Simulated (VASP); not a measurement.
Set up this calculation in VASP 6.6.1, as the native input.

```yaml
Task: single point
Functional: HSE06
Potentials_or_basis: VASP PAW PBE potentials, release 64 (Hf_pv, Se, Te)
Cutoff: 400 eV
k_mesh: 6 × 6 × 1
Occupations: gaussian, width 0.01 eV
Spin: no spin polarisation
Dipole_correction: yes
Grid_for_exact_exchange_PRECFOCK: Normal
Further_INCAR_settings: ALGO = Normal; EDIFF = 1e-06; NBANDS = 18
Share_of_exact_exchange: 0.25
Screening_parameter: 0.2079 1/Å
```

System: HfTeSe, a slab with vacuum.

```
CELL_PARAMETERS angstrom
4.00930 0.00000 0.00000
-2.00465 3.47215 0.00000
0.00000 0.00000 31.07965
ATOMIC_POSITIONS crystal
Hf 0.00000 0.00000 0.29367
Se 0.33333 0.66667 0.33850
Te 0.66667 0.33333 0.23656
```

This cell differs from its parent crystal: strain +3.0%.

These files were run (other wordings do the same):

POSCAR

```
HfTeSe
1.0
    4.0092979006      0.0000000000      0.0000000000
   -2.0046489503      3.4721538333      0.0000000000
    0.0000000000      0.0000000000     31.0796454928
Hf Se Te
1 1 1
Direct
    0.0000000000      0.0000000000      0.2936674872
    0.3333333333      0.6666666667      0.3385048574
    0.6666666667      0.3333333333      0.2365634333
```

INCAR.step1

```
ALGO = Normal ; DIPOL = 0.5 0.5 0.290
EDIFF = 1E-5 ; ENCUT = 400
GGA = PE ; GGA_COMPAT = False
IDIPOL = 3 ; ISIF = 2
ISMEAR = 0 ; LASPH = True
LCHARG = False ; LDIPOL = True
LREAL = False ; LWAVE = True
NBANDS = 18 ; NELM = 120
NELMDL = -8 ; PREC = Accurate
SIGMA = 0.01
```

INCAR.step2

```
ALGO = Normal ; DIPOL = 0.5 0.5 0.290
EDIFF = 1E-6 ; ENCUT = 400
GGA = PE ; GGA_COMPAT = False
HFSCREEN = 0.2079 ; IDIPOL = 3
ISIF = 2 ; ISMEAR = 0
ISTART = 1 ; LASPH = True
LCHARG = False ; LDIPOL = True
LHFCALC = True ; LREAL = False
LWAVE = False ; NBANDS = 18
NELM = 120 ; PREC = Accurate
PRECFOCK = Normal ; SIGMA = 0.01
```

KPOINTS

```
k-points
0
Gamma
  6 6 1
```

Potentials or basis: VASP PAW PBE potentials, release 64 (Hf_pv, Se, Te).

The run is started by

```console
$ cat potpaw_PBE.64/Hf_pv/POTCAR potpaw_PBE.64/Se/POTCAR potpaw_PBE.64/Te/POTCAR > POTCAR
$ cp INCAR.step1 INCAR
$ mpirun -np 1 vasp_std > vasp.out
$ cp INCAR.step2 INCAR
$ mpirun -np 1 vasp_std > vasp.out
```

Results of the run:

```
Largest force          : 0.137 eV/Å
Band gap on the k mesh : 0.97 eV (least direct gap 1.54 eV)
```

Caveat: the cell differs from its parent crystal (strain +3.0%); the PAW data sets were made with another functional, which shifts forces and pressure a little; spin-orbit coupling is left out, which moves the levels of the heavy elements.

Run time: 21 min on 1 thread of AMD EPYC 9R45 96-Core Processor (Zen 5), on a shared host, peak memory 0.57 GiB.
